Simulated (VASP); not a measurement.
# SnO2 (P2_1/c) in VASP: a series of runs

SnO2 is run at these levels: PBE; tasks: single point.

Everything below comes from runs of VASP 6.6.1. Logs are shortened: lines on timing, memory, paths and dates and some standing lists are left out, and cuts for length are marked.

## Step 1: The cell of the first run

It takes space group P2_1/c (No. 14, monoclinic). Conventional cell: a = 3.239 Å, b = 4.828 Å, c = 5.672 Å, α = 90.00°, β = 121.76°, γ = 90.00°. Sn (site symmetry -1) has 6 O at 2.05 to 2.13 Å within 2.7 Å. O (site symmetry 1) has 3 Sn at 2.05 to 2.13 Å and 1 O at 2.64 Å within 2.7 Å.

## Step 2: Single point, PBE (strain +0.0525 x Voigt [0, 0, 0, 0, 1, 0])

Input file INCAR:

```
SYSTEM = SnO2
  PREC = Accurate
  ENCUT = 520
  EDIFF = 1E-6
  ISMEAR = 0
  SIGMA = 0.05
  LREAL = .False.
  LASPH = .True.
  NELM = 60
  ALGO = Normal
  ISIF = 2
  LWAVE = .False.
  LCHARG = .False.
  GGA = PE
  NBANDS = 35
```

Input file KPOINTS:

```
Automatic mesh
0
Gamma
  6 6 8
  0 0 0
```

Input file POSCAR:

```
SnO2
1.0
    4.8277049966      0.0000000000      0.1267272562
    0.0000000000      4.8277049966      0.0000000000
    0.0849972622      0.0000000000      3.2379909407
Sn O
2 4
Direct
    0.0000000000      0.0000000000      0.0000000000
    0.5000000000      0.5000000000      0.5000000000
    0.3066050867      0.3066050867      0.0000000000
    0.1933949133      0.8066050867      0.5000000000
    0.6933949133      0.6933949133      0.0000000000
    0.8066050867      0.1933949133      0.5000000000
```

Potentials or basis: VASP PAW PBE potentials, release 64 (Sn_d, O).

Run with:

```bash
$ cat potpaw_PBE.64/Sn_d/POTCAR potpaw_PBE.64/O/POTCAR > POTCAR
$ mpirun -np 1 vasp_std > vasp.out
```

OUTCAR:

```text
SYSTEM = SnO2
   PREC = Accurate
   ENCUT = 520
   EDIFF = 1E-6
   ISMEAR = 0
   LREAL = .False.
   LASPH = .True.
   NELM = 60
   ISIF = 2
   GGA = PE

 ion  position               nearest neighbor table
   1  0.000  0.000  0.000-   6 2.05   4 2.05   3 2.09   5 2.09   4 2.13   6 2.13   2 3.72   2 3.72
                             2 3.72   2 3.72
   2  0.500  0.500  0.500-   3 2.05   5 2.05   6 2.09   4 2.09   3 2.13   5 2.13   1 3.72   1 3.72
                             1 3.72   1 3.72
   3  0.307  0.307  0.000-   2 2.05   1 2.09   2 2.13
   4  0.193  0.807  0.500-   1 2.05   2 2.09   1 2.13
   5  0.693  0.693  0.000-   2 2.05   1 2.09   2 2.13
   6  0.807  0.193  0.500-   1 2.05   2 2.09   1 2.13

  LATTYP: Found a simple monoclinic cell.
 ALAT       =     3.2391063377
 B/A-ratio  =     1.4904435030
 C/A-ratio  =     1.4909569190
 COS(beta)  =    -0.0524638491

  Lattice vectors:

 A1 = (   0.0849972622,   0.0000000000,   3.2379909407)
 A2 = (   0.0000000000,   4.8277049966,   0.0000000000)
 A3 = (  -4.8277049966,   0.0000000000,  -0.1267272562)

Analysis of symmetry for initial positions (statically):
=====================================================================
 Subroutine PRICEL returns:
 Original cell was already a primitive cell.

 Routine SETGRP: Setting up the symmetry group for a
 simple monoclinic supercell.

 Subroutine GETGRP returns: Found  4 space group operations
 (whereof  2 operations were pure point group operations)
 out of a pool of  4 trial point group operations.

The static configuration has the point symmetry S_2 .
 The point group associated with its full space group is C_2h.

Analysis of symmetry for dynamics (positions and initial velocities):
=====================================================================
 Subroutine PRICEL returns:
 Original cell was already a primitive cell.

 Routine SETGRP: Setting up the symmetry group for a
 simple monoclinic supercell.

 Subroutine GETGRP returns: Found  4 space group operations
 (whereof  2 operations were pure point group operations)
 out of a pool of  4 trial point group operations.

The dynamic configuration has the point symmetry S_2 .
 The point group associated with its full space group is C_2h.

 Subroutine INISYM returns: Found  4 space group operations
 (whereof  2 operations are pure point group operations),
 and found     1 'primitive' translations

----------------------------------------------------------------------------------------

                                     Primitive cell

  volume of cell :      75.4150

  direct lattice vectors                    reciprocal lattice vectors
     4.827704997  0.000000000  0.126727256     0.207280590  0.000000000 -0.005441115
     0.000000000  4.827704997  0.000000000     0.000000000  0.207137760  0.000000000
     0.084997262  0.000000000  3.237990941    -0.008112469  0.000000000  0.309046429

  length of vectors
     4.829368005  4.827704997  3.239106338     0.207351992  0.207137760  0.309152887

  position of ions in fractional coordinates (direct lattice)
     0.000000000  0.000000000  0.000000000
     0.500000000  0.500000000  0.500000000
     0.306605087  0.306605087  0.000000000
     0.193394913  0.806605087  0.500000000
     0.693394913  0.693394913  0.000000000
     0.806605087  0.193394913  0.500000000

  ion indices of the primitive-cell ions
   primitive index   ion index
                 1           1
                 2           2
                 3           3
                 4           4
                 5           5
                 6           6

----------------------------------------------------------------------------------------

 KPOINTS: Automatic mesh

Automatic generation of k-mesh.
 Grid dimensions read from file:
 generate k-points for:    6    6    8

 Generating k-lattice:

  Cartesian coordinates                     Fractional coordinates (reciprocal lattice)
     0.034546765  0.000000000 -0.000906853     0.166666667  0.000000000  0.000000000
     0.000000000  0.034522960  0.000000000     0.000000000  0.166666667  0.000000000
    -0.001014059  0.000000000  0.038630804     0.000000000  0.000000000  0.125000000

  Length of vectors
     0.034558665  0.034522960  0.038644111

  Shift w.r.t. Gamma in fractional coordinates (k-lattice)
     0.000000000  0.000000000  0.000000000

 Subroutine IBZKPT returns following result:
 ===========================================

 Found    104 irreducible k-points:

 Following reciprocal coordinates:
            Coordinates               Weight
  0.000000  0.000000  0.000000      1.000000
  0.166667  0.000000  0.000000      2.000000
  0.333333  0.000000  0.000000      2.000000
  0.500000  0.000000  0.000000      1.000000
  0.000000  0.166667  0.000000      2.000000
  0.166667  0.166667  0.000000      4.000000
[... 16 lines left out ...]
  0.000000  0.166667  0.125000      4.000000
  0.166667  0.166667  0.125000      4.000000
 [... further k-points ...]
   k-points           NKPTS =    104   k-points in BZ     NKDIM =    104   number of bands    NBANDS=     35
   number of dos      NEDOS =    301   number of ions     NIONS =      6
   total plane-waves  NPLWV =  31104
   dimension x,y,z NGX =    36 NGY =   36 NGZ =   24
   dimension x,y,z NGXF=    72 NGYF=   72 NGZF=   48
   ions per type =               2   4
   NGX,Y,Z   is equivalent  to a cutoff of  12.39, 12.40, 12.32 a.u.
   NGXF,Y,Z  is equivalent  to a cutoff of  24.79, 24.79, 24.64 a.u.
 SYSTEM =  SnO2
   PREC   = accura    normal or accurate (medium, high low for compatibility)
   ISTART =      0    job   : 0-new  1-cont  2-samecut
   ICHARG =      2    charge: 1-file 2-atom 10-const
   ISPIN  =      1    spin polarized calculation?
   LNONCOLLINEAR =      F non collinear calculations
   LSORBIT =      F    spin-orbit coupling
   LASPH  =      T    aspherical Exc in radial PAW
   ENCUT  =  520.0 eV  38.22 Ry    6.18 a.u.   8.98  8.98  6.02*2*pi/ulx,y,z
   NELM   =     60;   NELMIN=  2; NELMDL= -5     # of ELM steps
   EDIFF  = 0.1E-05   stopping-criterion for ELM
   LREAL  =      F    real-space projection
   EDIFFG = 0.1E-04   stopping-criterion for IOM
   NSW    =      0    number of steps for IOM
   IBRION =     -1    ionic relax: 0-MD 1-quasi-New 2-CG
   NFREE  =      0    steps in history (QN), initial steepest desc. (CG)
   ISIF   =      2    stress and relaxation
   ISYM   =      2    0-nonsym 1-usesym 2-fastsym
   POTIM  = 0.5000    time-step for ionic-motion
   TEBEG  =    0.0;   TEEND  =   0.0 temperature during run
   PSTRESS=    0.0 pullay stress
   NELECT =      52.0000    total number of electrons
   NUPDOWN=      -1.0000    fix difference up-down
   EMIN   =  10.00;   EMAX   =-10.00  energy-range for DOS
   EFERMI =   0.00;   METHOD = LEGACY
   ISMEAR =     0;   SIGMA  =   0.05  broadening in eV -4-tet -1-fermi 0-gaus
   EFERMI_NEDOS =   21; number of points for ismear=-14 and -15
   IALGO  =     38    algorithm
   IMIX   =      4    mixing-type and parameters
     AMIX     =   0.40;   BMIX     =  1.00
     AMIX_MAG =   1.60;   BMIX_MAG =  1.00
  volume/ion in A,a.u.               =      12.57        84.82
  Fermi-wavevector in a.u.,A,eV,Ry     =   1.446294  2.733100 28.460225  2.091768
  Thomas-Fermi vector in A             =   2.564379
   LORBIT       =      0    0 simple, 1 ext, 2 COOP (PROOUT), +10 PAW based schemes
   GGA     = PE    functional components
   LHFCALC =     F    Hartree Fock is set to
   AEXX    =    0.0000 exact exchange contribution
   IVDW    =     0    specifies the selected vdW correction
   LEPSILON=     F    determine dielectric tensor
   LRPA    =     F    only Hartree local field effects (RPA)
 non-spin polarized calculation
 Gauss-broadening in eV      SIGMA  =   0.05
  energy-cutoff  :      520.00
  volume of cell :       75.41
 maximum number of plane-waves:      2060
   NGX = 17   NGY = 17   NGZ = 13

 number of electron      52.0000000 magnetization

 Free energy of the ion-electron system (eV)
  ---------------------------------------------------
  ext. energy  EPLUGINS =         0.00000000
  ---------------------------------------------------
  free energy    TOTEN  =       -37.24621348 eV

  energy without entropy =      -37.24621348  energy(sigma->0) =      -37.24621348

 E-fermi :   5.7968     XC(G=0): -10.9788

 val. band max:        5.5540308407   @ k =   0.0000   0.0000   0.0000
 cond. band min:       6.2366993812   @ k =   0.0000   0.0000   0.0000
 fundamental gap:      0.6826685406
 Fermi energy:         5.7968005163

 k-point     1 :       0.0000    0.0000    0.0000
  band No.  band energies     occupation
      1     -15.5044      2.00000
      2     -14.8391      2.00000
      3     -14.6386      2.00000
      4     -14.6328      2.00000
      5     -14.6153      2.00000
      6     -14.5364      2.00000
[... 27 lines left out ...]
     34      17.0260      0.00000
     35      17.8107      0.00000

 k-point     2 :       0.1667    0.0000    0.0000
  band No.  band energies     occupation
      1     -15.4667      2.00000
      2     -14.8801      2.00000
      3     -14.6378      2.00000
      4     -14.6331      2.00000
      5     -14.6144      2.00000
      6     -14.5635      2.00000
[... 27 lines left out ...]
     34      17.1473      0.00000
     35      17.7877      0.00000

 k-point     3 :       0.3333    0.0000    0.0000
  band No.  band energies     occupation
      1     -15.3581      2.00000
      2     -15.0127      2.00000
      3     -14.6362      2.00000
      4     -14.6342      2.00000
      5     -14.6121      2.00000
      6     -14.5966      2.00000
[... 27 lines left out ...]
     34      17.5555      0.00000
     35      17.7613      0.00000
[... 723 lines left out ...]
 k-point    23 :       0.0000    0.1667    0.1250
  band No.  band energies     occupation
      1     -15.4077      2.00000
      2     -14.8497      2.00000
      3     -14.7494      2.00000
      4     -14.7102      2.00000
      5     -14.6099      2.00000
      6     -14.5524      2.00000
[... 27 lines left out ...]
     34      17.1288      0.00000
     35      17.7047      0.00000

 k-point    24 :       0.1667    0.1667    0.1250
  band No.  band energies     occupation
      1     -15.3914      2.00000
      2     -14.8682      2.00000
      3     -14.7708      2.00000
      4     -14.7152      2.00000
      5     -14.6108      2.00000
      6     -14.5471      2.00000
[... 27 lines left out ...]
     34      17.2640      0.00000
     35      17.6640      0.00000

 [... further k-points ...]

------------------------ aborting loop because EDIFF is reached ----------------------------------------

  FORCE on cell =-STRESS in cart. coord.  units (eV):
  Direction    XX          YY          ZZ          XY          YZ          ZX
  --------------------------------------------------------------------------------------
  -------------------------------------------------------------------------------------
  Total        0.4780014      0.4226241      0.6686084      0.0000000      0.0000000     -2.4594638
  in kB       10.1550487      8.9785692     14.2044593      0.0000000      0.0000000    -52.2508419
  external PRESSURE =      11.1126924 kB  Pullay stress =       0.0000000 kB

 VOLUME and BASIS-vectors are now :
 -----------------------------------------------------------------------------
  energy-cutoff  :      520.00
  volume of cell :       75.41
      direct lattice vectors                 reciprocal lattice vectors
     4.827704997  0.000000000  0.126727256     0.207280590  0.000000000 -0.005441115
     0.000000000  4.827704997  0.000000000     0.000000000  0.207137760  0.000000000
     0.084997262  0.000000000  3.237990941    -0.008112469  0.000000000  0.309046429

 POSITION                                       TOTAL-FORCE (eV/Angst)
 -----------------------------------------------------------------------------------
      0.00000      0.00000      0.00000        -0.000000     -0.000000      0.000000
      2.45635      2.41385      1.68236         0.000000     -0.000000      0.000000
      1.48020      1.48020      0.03886        -0.041230     -0.034848      0.234454
      0.97615      3.89405      1.64350         0.041230     -0.034848     -0.234454
      3.34751      3.34751      0.08787         0.041230      0.034848     -0.234454
      3.93655      0.93365      1.72121        -0.041230      0.034848      0.234454
 -----------------------------------------------------------------------------------
    total drift:                                0.000000      0.000000      0.000000

  FREE ENERGIE OF THE ION-ELECTRON SYSTEM (eV)
  ---------------------------------------------------
  free  energy   TOTEN  =       -37.2462134781 eV

  energy  without entropy=      -37.2462134781  energy(sigma->0) =      -37.24621348
```

Run time: 5.3 min. Hardware: 1 thread of Intel Xeon 8259CL, shared host; peak memory 0.33 GiB.

Results:

```yaml
Free_energy: -37.2462 eV
Pressure: 1.1 GPa
Largest_force: 0.241 eV/Å
Band_gap_on_the_k_mesh: 0.68 eV
```

Forces in eV/Å, atoms in the order of the input:
```
Sn   0.000  0.000  0.000
Sn   0.000  0.000  0.000
O   -0.041 -0.035  0.234
O    0.041 -0.035 -0.234
O    0.041  0.035 -0.234
O   -0.041  0.035  0.234
```

Caveat: the cell differs from its parent crystal (strain +0.0525 x Voigt [0, 0, 0, 0, 1, 0]); semilocal functionals underestimate gaps, and a narrow one can read as zero; spin-orbit coupling is left out, which moves the levels of the heavy elements.

## Step 3: Single point, PBE (strain +0.0375 x Voigt [0, 0, 0, 0, 1, 0])

Input file INCAR:

```
SYSTEM = SnO2
PREC = Accurate
ENCUT = 520
EDIFF = 1E-6
ISMEAR = 0
SIGMA = 0.05
LREAL = .False.
LASPH = .True.
NELM = 80
ALGO = Normal
ISIF = 2
LWAVE = .False.
LCHARG = .True.
GGA = PE
LELF = .True.
LVHAR = .True.
NBANDS = 35
```

Input file KPOINTS:

```
regular mesh
0
Gamma
  6 6 8
  0 0 0
```

Edit POSCAR of step 2 so:

```diff
@@ -2,5 +2,5 @@
 1.0
-    4.8277049966      0.0000000000      0.1267272562
+    4.8277049966      0.0000000000      0.0905194687
     0.0000000000      4.8277049966      0.0000000000
-    0.0849972622      0.0000000000      3.2379909407
+    0.0607123301      0.0000000000      3.2379909407
 Sn O
```

Potentials or basis: VASP PAW PBE potentials, release 64 (Sn_d, O).

Run with:

```bash
$ cat potpaw_PBE.64/Sn_d/POTCAR potpaw_PBE.64/O/POTCAR > POTCAR
$ mpirun -np 1 vasp_std > vasp.out
```

Run time: 5.2 min. Hardware: 1 thread of Intel Xeon 8259CL, shared host; peak memory 0.33 GiB.

It converged, with:

* Free energy: -37.2780 eV
* Pressure: 0.9 GPa
* Largest force: 0.171 eV/Å
* Band gap on the k mesh: 0.68 eV

Forces on the atoms (eV/Å):
```
Sn   0.000  0.000  0.000
Sn   0.000  0.000  0.000
O   -0.028 -0.025  0.166
O    0.028 -0.025 -0.166
O    0.028  0.025 -0.166
O   -0.028  0.025  0.166
```

Stress tensor (GPa, compression positive):
```
 0.77  0.00 -3.73
 0.00  0.70  0.00
-3.73  0.00  1.13
```

Levels at points of the mesh, in eV from the valence-band top:
```csv
k point,band 23,band 24,band 25,band 26,band 27,band 28,band 29,band 30
"(0.00, 0.00, 0.00)",-1.26,-0.75,-0.74,0.00,0.68,5.69,6.01,6.05
"(0.50, 0.00, 0.00)",-1.21,-1.21,-0.61,-0.61,3.87,3.87,6.78,6.78
"(0.00, 0.50, 0.00)",-1.23,-1.23,-0.60,-0.60,3.87,3.87,6.79,6.79
"(0.50, 0.50, 0.00)",-1.34,-1.34,-0.86,-0.86,4.27,4.27,7.12,7.12
"(0.00, 0.00, 0.50)",-1.53,-1.53,-1.19,-1.19,5.58,5.58,9.30,9.30
"(0.50, 0.00, 0.50)",-1.13,-0.92,-0.84,-0.66,5.84,5.85,7.43,7.76
"(0.00, 0.50, 0.50)",-1.03,-1.03,-0.76,-0.76,5.84,5.84,7.59,7.59
"(0.50, 0.50, 0.50)",-0.95,-0.95,-0.75,-0.75,4.35,4.35,8.59,8.59
```

Caveat: the cell differs from its parent crystal (strain +0.0375 x Voigt [0, 0, 0, 0, 1, 0]); semilocal functionals underestimate gaps, and a narrow one can read as zero; spin-orbit coupling is left out, which moves the levels of the heavy elements.
